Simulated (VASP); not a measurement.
# TiSi (Fm-3m) in VASP: notebook

Runs on TiSi. Level: LDA. Tasks: vibrations by perturbation theory, elastic constants.

Program: VASP 6.6.1. These are calculated values, not measurements. Logs are shortened: lines on timing, memory, paths and dates and some standing lists are left out, and cuts for length are marked.

**1. The cell of the first run**

Symmetry: Fm-3m, No. 225, cubic system. Conventional cell: a = 4.988 Å, b = 4.988 Å, c = 4.988 Å, α = 90.00°, β = 90.00°, γ = 90.00°. Within 3.3 Å of Ti (site symmetry m-3m) lie 6 Si at 2.49 Å. Si (site symmetry m-3m) has 6 Ti at 2.49 Å within 3.3 Å.

**2. Vibrations by perturbation theory, LDA**

Contents of INCAR:

```
PREC = Accurate
ENCUT = 520
EDIFF = 1E-8
ISMEAR = -1
SIGMA = 0.15
LREAL = False
LASPH = True
NELM = 80
ALGO = Normal
ISIF = 2
LWAVE = False
LCHARG = False
GGA = CA
IBRION = 8
NSW = 1
```

Contents of KPOINTS:

```
Automatic mesh
0
Gamma
  10 10 10
```

Contents of POSCAR:

```
TiSi
1.0
    0.0000000000      2.4942000000      2.4942000000
    2.4942000000      0.0000000000      2.4942000000
    2.4942000000      2.4942000000      0.0000000000
Ti Si
1 1
Direct
    0.0000000000      0.0000000000      0.0000000000
    0.5000000000      0.5000000000      0.5000000000
```

Potentials or basis: VASP PAW LDA potentials, release 64 (Ti_sv, Si).

On the command line:

```bash
cat potpaw_LDA.64/Ti_sv/POTCAR potpaw_LDA.64/Si/POTCAR > POTCAR
mpirun -np 1 vasp_std > vasp.out
```

OUTCAR:

```text
PREC = Accurate
   ENCUT = 520
   EDIFF = 1E-8
   ISMEAR = -1
   LREAL = False
   LASPH = True
   NELM = 80
   ISIF = 2
   GGA = CA
   IBRION = 8
   NSW = 1

 ion  position               nearest neighbor table
   1  0.000  0.000  0.000-   2 2.49   2 2.49   2 2.49   2 2.49   2 2.49   2 2.49
   2  0.500  0.500  0.500-   1 2.49   1 2.49   1 2.49   1 2.49   1 2.49   1 2.49

  LATTYP: Found a face centered cubic cell.
 ALAT       =     4.9884000000

  Lattice vectors:

 A1 = (   0.0000000000,   2.4942000000,   2.4942000000)
 A2 = (   2.4942000000,   0.0000000000,   2.4942000000)
 A3 = (   2.4942000000,   2.4942000000,   0.0000000000)

Analysis of symmetry for initial positions (statically):
=====================================================================
 Subroutine PRICEL returns:
 Original cell was already a primitive cell.

 Routine SETGRP: Setting up the symmetry group for a
 face centered cubic supercell.

 Subroutine GETGRP returns: Found 48 space group operations
 (whereof 48 operations were pure point group operations)
 out of a pool of 48 trial point group operations.

The static configuration has the point symmetry O_h .

Analysis of symmetry for dynamics (positions and initial velocities):
=====================================================================
 Subroutine PRICEL returns:
 Original cell was already a primitive cell.

 Routine SETGRP: Setting up the symmetry group for a
 face centered cubic supercell.

 Subroutine GETGRP returns: Found 48 space group operations
 (whereof 48 operations were pure point group operations)
 out of a pool of 48 trial point group operations.

The dynamic configuration has the point symmetry O_h .

 Subroutine INISYM returns: Found 48 space group operations
 (whereof 48 operations are pure point group operations),
 and found     1 'primitive' translations

----------------------------------------------------------------------------------------

                                     Primitive cell

  volume of cell :      31.0330

  direct lattice vectors                    reciprocal lattice vectors
     0.000000000  2.494200000  2.494200000    -0.200465079  0.200465079  0.200465079
     2.494200000  0.000000000  2.494200000     0.200465079 -0.200465079  0.200465079
     2.494200000  2.494200000  0.000000000     0.200465079  0.200465079 -0.200465079

  length of vectors
     3.527331467  3.527331467  3.527331467     0.347215702  0.347215702  0.347215702

  position of ions in fractional coordinates (direct lattice)
     0.000000000  0.000000000  0.000000000
     0.500000000  0.500000000  0.500000000

  ion indices of the primitive-cell ions
   primitive index   ion index
                 1           1
                 2           2

----------------------------------------------------------------------------------------

 KPOINTS: Automatic mesh

Automatic generation of k-mesh.
 Grid dimensions read from file:
 generate k-points for:   10   10   10

 Generating k-lattice:

  Cartesian coordinates                     Fractional coordinates (reciprocal lattice)
    -0.020046508  0.020046508  0.020046508     0.100000000  0.000000000  0.000000000
     0.020046508 -0.020046508  0.020046508     0.000000000  0.100000000  0.000000000
     0.020046508  0.020046508 -0.020046508     0.000000000  0.000000000  0.100000000

  Length of vectors
     0.034721570  0.034721570  0.034721570

  Shift w.r.t. Gamma in fractional coordinates (k-lattice)
     0.000000000  0.000000000  0.000000000

 Subroutine IBZKPT returns following result:
 ===========================================

 Found     47 irreducible k-points:

 Following reciprocal coordinates:
[... 74 lines left out ...]
   LRPA    =     F    only Hartree local field effects (RPA)
 non-spin polarized calculation
  energy-cutoff  :      520.00
  volume of cell :       31.03
 maximum number of plane-waves:       869
 NGX is ok and might be reduce to    28
   NGX = 13   NGY = 13   NGZ = 13

--------------------------------------- Ionic step        1  -------------------------------------------

 number of electron      16.0000004 magnetization

 Free energy of the ion-electron system (eV)
  ---------------------------------------------------
  ext. energy  EPLUGINS =         0.00000000
  ---------------------------------------------------
  free energy    TOTEN  =       -15.54006977 eV

  energy without entropy =      -15.48560779  energy(sigma->0) =      -15.51283878

 E-fermi :   8.7401     XC(G=0): -11.5779

 val. band max:        8.7318100521   @ k =   0.3000   0.3000   0.0000
 cond. band min:       8.8972843917   @ k =   0.3000   0.2000   0.0000
 fundamental gap:      0.1654743397
 Fermi energy:         8.7401496673

 k-point     1 :       0.0000    0.0000    0.0000
  band No.  band energies     occupation
      1     -47.2083      2.00000
      2     -23.8445      2.00000
      3     -23.8445      2.00000
      4     -23.8445      2.00000
      5      -1.6349      2.00000
      6       8.7001      1.13263
      7       8.7001      1.13262
      8       8.7001      1.13262
      9       9.1460      0.12531
     10       9.1460      0.12531
     11      12.3432      0.00000
     12      12.3432      0.00000
[... 331 lines left out ...]
 k-point    24 :       0.4000    0.3000    0.0000
  band No.  band energies     occupation
      1     -47.1944      2.00000
      2     -23.9412      2.00000
      3     -23.8845      2.00000
      4     -23.8806      2.00000
      5       0.8251      2.00000
      6       5.4919      2.00000
      7       6.9695      1.99999
      8       8.4478      1.75073
      9       9.0311      0.25139
     10      10.1640      0.00015
     11      11.6049      0.00000
     12      11.9525      0.00000

 [... further k-points ...]
[... 5 lines left out ...]
  --------------------------------------------------------------------------------------
  -------------------------------------------------------------------------------------
  Total        0.1008127      0.1008127      0.1008127     -0.0000000      0.0000000     -0.0000000
  in kB        5.2047766      5.2047766      5.2047766     -0.0000000      0.0000000     -0.0000000
  external PRESSURE =       5.2047766 kB  Pullay stress =       0.0000000 kB

 VOLUME and BASIS-vectors are now :
 -----------------------------------------------------------------------------
  energy-cutoff  :      520.00
  volume of cell :       31.03
      direct lattice vectors                 reciprocal lattice vectors
     0.000000000  2.494200000  2.494200000    -0.200465079  0.200465079  0.200465079
     2.494200000  0.000000000  2.494200000     0.200465079 -0.200465079  0.200465079
     2.494200000  2.494200000  0.000000000     0.200465079  0.200465079 -0.200465079

 POSITION                                       TOTAL-FORCE (eV/Angst)
 -----------------------------------------------------------------------------------
      0.00000      0.00000      0.00000         0.000000     -0.000000      0.000000
      2.49420      2.49420      2.49420         0.000000      0.000000     -0.000000
 -----------------------------------------------------------------------------------
    total drift:                               -0.000000     -0.000000      0.000000

  FREE ENERGIE OF THE ION-ELECTRON SYSTEM (eV)
  ---------------------------------------------------
  free  energy   TOTEN  =       -15.5400697697 eV

  energy  without entropy=      -15.4856077894  energy(sigma->0) =      -15.51283878

[... ionic steps 2 to 3 ...]

--------------------------------------- Ionic step        4  -------------------------------------------

------------------------ aborting loop because EDIFF is reached ----------------------------------------

[... ionic steps 5 to 6 ...]

--------------------------------------- Ionic step        7  -------------------------------------------

 Free energy of the ion-electron system (eV)
  ---------------------------------------------------
  ---------------------------------------------------
  free energy    TOTEN  =        -0.01760859 eV

  energy without entropy =       -0.01760860

------------------------ aborting loop because EDIFF is reached ----------------------------------------

 INTERNAL STRAIN TENSOR  FOR ION    2  DIRECTION 1   (eV/Angst):
 -----------------------------------------------------------------------------
    -0.02059  0.00000 -0.00000
     0.00000  0.00930  0.00000
    -0.00000  0.00000  0.00930

 INTERNAL STRAIN TENSOR FOR ION    2 for displacements in x,y,z  (eV/Angst):
          X           Y           Z          XY          YZ          ZX
  --------------------------------------------------------------------------------
  x     0.00000     0.00000     0.00000     0.00000     0.00000     0.00000
  y     0.00000     0.00000     0.00000     0.00000     0.00000     0.00000
  z     0.00000     0.00000     0.00000     0.00000     0.00000     0.00000

 SECOND DERIVATIVES (NOT SYMMETRIZED)
 ------------------------------------
               1X          1Y          1Z          2X          2Y          2Z
  1X   -11.544389    0.000000    0.000000   11.544389    0.000000    0.000000
  1Y     0.000000  -11.544389    0.000000    0.000000   11.544389    0.000000
  1Z     0.000000    0.000000  -11.544389    0.000000    0.000000   11.544389
  2X    11.522567    0.000000    0.000000  -11.522567    0.000000    0.000000
  2Y     0.000000   11.522567    0.000000    0.000000  -11.522567    0.000000
  2Z     0.000000    0.000000   11.522567    0.000000    0.000000  -11.522567

 Eigenvectors and eigenvalues of the dynamical matrix
 ----------------------------------------------------

   1 f  =   12.617400 THz    79.277462 2PiTHz  420.871158 cm-1    52.181350 meV
             X         Y         Z           dx          dy          dz
      0.000000  0.000000  0.000000     0.000000    0.608400    0.000000
      2.494200  2.494200  2.494200     0.000000   -0.793630    0.000000
[... 21 lines left out ...]
   6 f/i=    0.005763 THz     0.036211 2PiTHz    0.192241 cm-1     0.023835 meV
             X         Y         Z           dx          dy          dz
      0.000000  0.000000  0.000000     0.000000    0.000000    0.793630
      2.494200  2.494200  2.494200     0.000000    0.000000    0.608400

--------------------------------------------------------------------------------------------------------

 ELASTIC MODULI CONTR FROM IONIC RELAXATION (kBar)
 Direction    XX          YY          ZZ          XY          YZ          ZX
 --------------------------------------------------------------------------------
 XX           0.0000      0.0000      0.0000      0.0000      0.0000      0.0000
 YY           0.0000      0.0000      0.0000      0.0000      0.0000      0.0000
 ZZ           0.0000      0.0000      0.0000      0.0000      0.0000      0.0000
 XY           0.0000      0.0000      0.0000      0.0000      0.0000      0.0000
 YZ           0.0000      0.0000      0.0000      0.0000      0.0000      0.0000
 ZX           0.0000      0.0000      0.0000      0.0000      0.0000      0.0000
 --------------------------------------------------------------------------------
```

Run time: 6.7 min. Hardware: 1 thread of Intel Xeon 8259CL, shared host; peak memory 0.24 GiB.

Results:

```
Highest phonon frequency at Γ : 421 cm⁻¹
```

Phonon frequencies in cm⁻¹ (negative: imaginary):
| q point | frequencies |
| --- | --- |
| (0.000, 0.000, 0.000) | 0 0 0 421 421 421 |

**3. Elastic constants, LDA**

Contents of INCAR:

```
PREC = Accurate
ENCUT = 600
EDIFF = 1E-8
ISMEAR = -1
SIGMA = 0.15
LREAL = False
LASPH = True
NELM = 60
ALGO = Normal
ISIF = 3
LWAVE = False
LCHARG = True
GGA = CA
IBRION = 6
NFREE = 2
POTIM = 0.015
NSW = 1
```

Contents of KPOINTS:

```
regular mesh
0
Gamma
  10 10 10
```

POSCAR is that of step 2.

Potentials or basis: VASP PAW LDA potentials, release 64 (Ti_sv, Si).

On the command line:

```bash
cat potpaw_LDA.64/Ti_sv/POTCAR potpaw_LDA.64/Si/POTCAR > POTCAR
mpirun -np 1 vasp_std > vasp.out
```

OUTCAR:

```text
PREC = Accurate
   ENCUT = 600
   EDIFF = 1E-8
   ISMEAR = -1
   LREAL = False
   LASPH = True
   NELM = 60
   ISIF = 3
   GGA = CA
   IBRION = 6
   NFREE = 2
   POTIM = 0.015
   NSW = 1

 ion  position               nearest neighbor table
   1  0.000  0.000  0.000-   2 2.49   2 2.49   2 2.49   2 2.49   2 2.49   2 2.49
[... 810 lines left out ...]
      0.000000  0.000000  0.000000    -0.608184    0.000000    0.000000
      2.494200  2.494200  2.494200     0.793796    0.000000    0.000000
[... 21 lines left out ...]
   6 f/i=    0.002331 THz     0.014645 2PiTHz    0.077747 cm-1     0.009639 meV
             X         Y         Z           dx          dy          dz
      0.000000  0.000000  0.000000    -0.793796    0.000000    0.000000
      2.494200  2.494200  2.494200    -0.608184    0.000000    0.000000

--------------------------------------------------------------------------------------------------------

 ELASTIC MODULI CONTR FROM IONIC RELAXATION (kBar)
 Direction    XX          YY          ZZ          XY          YZ          ZX
 --------------------------------------------------------------------------------
 XX           0.0000      0.0000      0.0000      0.0000      0.0000      0.0000
 YY           0.0000      0.0000      0.0000      0.0000      0.0000      0.0000
 ZZ           0.0000      0.0000      0.0000      0.0000      0.0000      0.0000
 XY           0.0000      0.0000      0.0000      0.0000      0.0000      0.0000
 YZ           0.0000      0.0000      0.0000      0.0000      0.0000      0.0000
 ZX           0.0000      0.0000      0.0000      0.0000      0.0000      0.0000
 --------------------------------------------------------------------------------

 TOTAL ELASTIC MODULI (kBar)
 Direction    XX          YY          ZZ          XY          YZ          ZX
 --------------------------------------------------------------------------------
 XX        3045.2346    428.8421    428.8421      0.0000      0.0000     -0.0000
 YY         428.8421   3045.2346    428.8421     -0.0000      0.0000     -0.0000
 ZZ         428.8421    428.8421   3045.2346      0.0000      0.0000      0.0000
 XY           0.0000     -0.0000      0.0000     62.2356     -0.0000      0.0000
 YZ           0.0000      0.0000      0.0000     -0.0000     62.2356      0.0000
 ZX          -0.0000     -0.0000      0.0000      0.0000      0.0000     62.2356
 --------------------------------------------------------------------------------
```

OSZICAR:

```text
N       E                     dE             d eps       ncg     rms          rms(c)
DAV:   1     0.114991474179E+03    0.11499E+03   -0.89717E+03  1128   0.159E+03
DAV:   2    -0.995793973640E+01   -0.12495E+03   -0.12060E+03  1144   0.365E+02
DAV:   3    -0.174614140867E+02   -0.75035E+01   -0.72258E+01  1736   0.847E+01
[... 207 lines left out ...]
DAV:   2    -0.155387901586E+02    0.17607E-04   -0.28577E-03  3076   0.517E-01    0.532E-02
DAV:   3    -0.155386852922E+02    0.10487E-03   -0.36975E-04  2684   0.145E-01    0.122E-02
DAV:   4    -0.155386862958E+02   -0.10036E-05   -0.28835E-05  3016   0.677E-02    0.903E-03
DAV:   5    -0.155386862046E+02    0.91223E-07   -0.97625E-07  3452   0.129E-02    0.244E-03
DAV:   6    -0.155386859495E+02    0.25504E-06   -0.76852E-07  2824   0.641E-03    0.898E-04
DAV:   7    -0.155386859563E+02   -0.67807E-08   -0.79368E-08  3072   0.282E-03
  17 F= -.15538686E+02 E0= -.15511447E+02  d E =-.544782E-01
```

stdout:

```text
POSCAR found type information on POSCAR TiSi
 POSCAR found :  2 types and       2 ions
 scaLAPACK will be used
 LDA part: xc-table for (Slater(with rela. corr.)+CA(PZ))
 , standard interpolation
 POSCAR, INCAR and KPOINTS ok, starting setup
 FFT: planning ... GRIDC
 FFT: planning ... GRID_SOFT
 FFT: planning ... GRID
 WAVECAR not read
 entering main loop
 Found     2 degrees of freedom:
 Adding 6 more for cell shape distortion
 Finite differences POTIM= 0.01500 DOF=   8
 bond charge predicted
 Finite differences progress:
 bond charge predicted
 Finite differences progress:
 bond charge predicted
 Finite differences progress:
 bond charge predicted
 Finite differences progress:
 bond charge predicted
 Finite differences progress:
 bond charge predicted
 Finite differences progress:
 bond charge predicted
 Finite differences progress:
 bond charge predicted
 Finite differences progress:
 bond charge predicted
 Finite differences progress:
 bond charge predicted
 Finite differences progress:
 bond charge predicted
 Finite differences progress:
 bond charge predicted
 Finite differences progress:
 bond charge predicted
 Finite differences progress:
 bond charge predicted
 Finite differences progress:
 bond charge predicted
 Finite differences progress:
 bond charge predicted
 Finite differences progress:
```

It took 18 min on 1 thread of Intel Xeon 8259CL, shared host; peak memory 0.34 GiB.

Results:

```
Elastic constants C11, C12, C44 : 305, 43, 6 GPa
Voigt bulk modulus              : 131 GPa
Highest phonon frequency at Γ   : 421 cm⁻¹
```

Phonon frequencies in cm⁻¹ (negative: imaginary):
```tsv
q point	frequencies
(0.000, 0.000, 0.000)	0 0 0 421 421 421
```

Elastic tensor in Voigt notation (GPa, in the Cartesian axes of the cell as first typed):
```
305  43  43   0   0   0
 43 305  43   0   0   0
 43  43 305   0   0   0
  0   0   0   6   0   0
  0   0   0   0   6   0
  0   0   0   0   0   6
```

Clamped-ion elastic tensor (GPa):
```
305  43  43   0   0   0
 43 305  43   0   0   0
 43  43 305   0   0   0
  0   0   0   6   0   0
  0   0   0   0   6   0
  0   0   0   0   0   6
```

Note on the elastic constants: the cell is under a pressure of 0.52 GPa, the mean of the first three numbers on OUTCAR's first "in kB" line. That line isn't among those quoted here. With IBRION = 6, VASP's tables follow a convention in which the nine constants of the upper-left block (C11, C12, …, C33) lack the cell's pressure, while stability, moduli and sound speeds follow from the slopes of stress against strain, which include it. So 0.52 GPa was added to those nine, and the others, such as C44, are unchanged. The table in the OUTCAR excerpt is as VASP printed it.
